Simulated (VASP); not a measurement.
Write the native input for VASP 6.6.1 that does the following.

```
Task                   : single point
Functional             : r2SCAN
Potentials or basis    : VASP PAW PBE potentials, release 64 (Pt)
Cutoff                 : 520 eV
k mesh                 : 18 × 18 × 18
Occupations            : gaussian, width 0.1 eV
Spin                   : no spin polarisation
Dipole correction      : no
Further INCAR settings : ALGO = Normal; EDIFF = 1e-06; NBANDS = 11
```

Crystal: Pt.

```
CELL_PARAMETERS angstrom
0.00000 1.96998 1.96998
1.96998 0.00000 1.96998
1.96998 1.96998 0.00000
ATOMIC_POSITIONS crystal
Pt 0.00000 0.00000 0.00000
```

One way to write it, as run:

POSCAR

```
Pt
1.0
    0.0000000000      1.9699842908      1.9699842908
    1.9699842908      0.0000000000      1.9699842908
    1.9699842908      1.9699842908      0.0000000000
Pt
1
Direct
    0.0000000000      0.0000000000      0.0000000000
```

INCAR.step1

```
PREC = Accurate
ENCUT = 520
ISMEAR = 0
SIGMA = 0.1
LREAL = False
LASPH = True
NELM = 80
NBANDS = 11
GGA = PE
ALGO = Normal
EDIFF = 1E-4
LWAVE = True
LCHARG = False
```

INCAR.step2

```
PREC = Accurate
ENCUT = 520
EDIFF = 1E-6
ISMEAR = 0
SIGMA = 0.1
LREAL = False
LASPH = True
NELM = 80
ALGO = Normal
ISIF = 2
LWAVE = False
LCHARG = False
METAGGA = R2SCAN
LMIXTAU = True
NBANDS = 11
ISTART = 1
```

KPOINTS

```
regular mesh
0
Gamma
  18 18 18
```

Potentials or basis: VASP PAW PBE potentials, release 64 (Pt).

Command:

```bash
$ cat potpaw_PBE.64/Pt/POTCAR > POTCAR
$ cp INCAR.step1 INCAR
$ mpirun -np 1 vasp_std > vasp.out
$ cp INCAR.step2 INCAR
$ mpirun -np 1 vasp_std > vasp.out
```

Results of the run:

| Property | Result |
| --- | --- |
| Pressure | 0.7 GPa |
| Band gap on the k mesh | zero (bands 5 and 6 overlap by 2.32 eV) |

Caveat: the PAW data sets were made with another functional, which shifts forces and pressure a little; spin-orbit coupling is left out, which moves the levels of the heavy elements.

It took 60 s on 1 thread of Intel(R) Xeon(R) Platinum 8488C (Sapphire Rapids), with other jobs on the host, peak memory 0.17 GiB.
